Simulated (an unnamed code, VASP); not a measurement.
## As in VASP and in the unnamed code

Contents of INCAR:

```
  ALGO = Normal
  EDIFF = 1E-6
  ENCUT = 510
  GGA = PS
  GGA_COMPAT = F
  ISIF = 2
  ISMEAR = -1
  LASPH = T
  LCHARG = F
  LREAL = F
  LWAVE = F
  NBANDS = 38
  NELM = 120
  PREC = Accurate
  SIGMA = 0.05
```

File KPOINTS:

```
k-points
0
Gamma
  7 7 5
```

POSCAR

```
As
1.0
    1.7885000000     -5.3900000000      0.0000000000
    1.7885000000      5.3900000000      0.0000000000
    0.0000000000      0.0000000000      4.4700000000
As
4
Direct
    0.3900000000      0.6100000000      0.5600000000
    0.8900000000      0.1100000000      0.9400000000
    0.6100000000      0.3900000000      0.4400000000
    0.1100000000      0.8900000000      0.0600000000
```

File input.yaml:

```yaml
crystal:
  lattice:
    - [1.7885, -5.39, 0.0]
    - [1.7885, 5.39, 0.0]
    - [0.0, 0.0, 4.47]
  atoms:
    - { symbol: As, position: [0.39, 0.61, 0.56] }
    - { symbol: As, position: [0.89, 0.11, 0.94] }
    - { symbol: As, position: [0.61, 0.39, 0.44] }
    - { symbol: As, position: [0.11, 0.89, 0.06] }
hamiltonian:
  xc: pbesol
  pseudopotentials: { kind: paw }
kpoints:
  mp_grid: { grid: [7, 7, 5] }
  band_path:
    path:
      - [[0.0, 0.0, 0.0], [0.2775258264, 0.2775258264, 0.0], [0.0, 0.5, 0.0], [0.0, 0.5, 0.5], [0.2775258264, 0.2775258264, 0.5], [0.0, 0.0, 0.5], [0.0, 0.0, 0.0], [-0.5, 0.5, 0.0], [-0.2775258264, 0.7224741736, 0.0], [-0.2775258264, 0.7224741736, 0.5], [-0.5, 0.5, 0.5], [-0.5, 0.5, 0.0]]
      - [[0.0, 0.0, 0.5], [-0.5, 0.5, 0.5]]
    npoints: 14
scf:
  occupations: { method: fermi_dirac, width: 0.05 }
  n_extra_bands: 10
output:
  forces: true
  stress: true
  eigenvalues: true
  fatbands: false
  write_density: true
  write_potential: true
  elf: true
  volumetric_format: npy
```

Alike in both runs: functional PBEsol; k mesh 7 × 7 × 5; occupations fermi-dirac, width 0.05 eV; no spin polarisation.

|  | VASP | unnamed code |
| --- | --- | --- |
| version | VASP 6.6.1 | unnamed code |
| potentials or method | VASP PAW PBE potentials, release 64 (As_d) | unnamed-code PAW |
| plane-wave cutoff (eV) | 510 | 420 |
| valence electrons in the cell | 60 | 60 |
| task | single point | band structure |

```tsv
	VASP	unnamed code	unnamed code less VASP
gap on the k mesh at the Fermi level (eV)	none	none	-
pressure (GPa)	2.9	2.8	-0.06
traceless stress, the component that is largest in VASP (GPa)	-2.24	-2.25	-0.010
rms of the force components (eV/Å)	0.239	0.235	-0.0034
```

VASP's potentials were made for PBE, not for PBEsol. Atom by atom the forces differ by 0.005 eV/Å (rms over components). A gap of «none» marks a metal or a gap that the smearing closes.

Run times:

|  | VASP | unnamed code |
| --- | --- | --- |
| wall time | not given | 11 s |
| run on | 1 core | 2 threads |
| processor | Intel Xeon 6975P-C (Granite Rapids) | Arm Neoverse V2 |
| launch command | `mpirun -np 1 vasp_std > vasp.out` | `dft run input.yaml --threads 2 --pin off --max-ram 5632MiB --backend cpu --events-out ev --progress --plain --runs-dir out` |

Each time is that of a single run on a host shared with other jobs, which can slow it. A run may also have computed things that aren't shown. The unnamed code was a development build. These times show the scale of the cost.
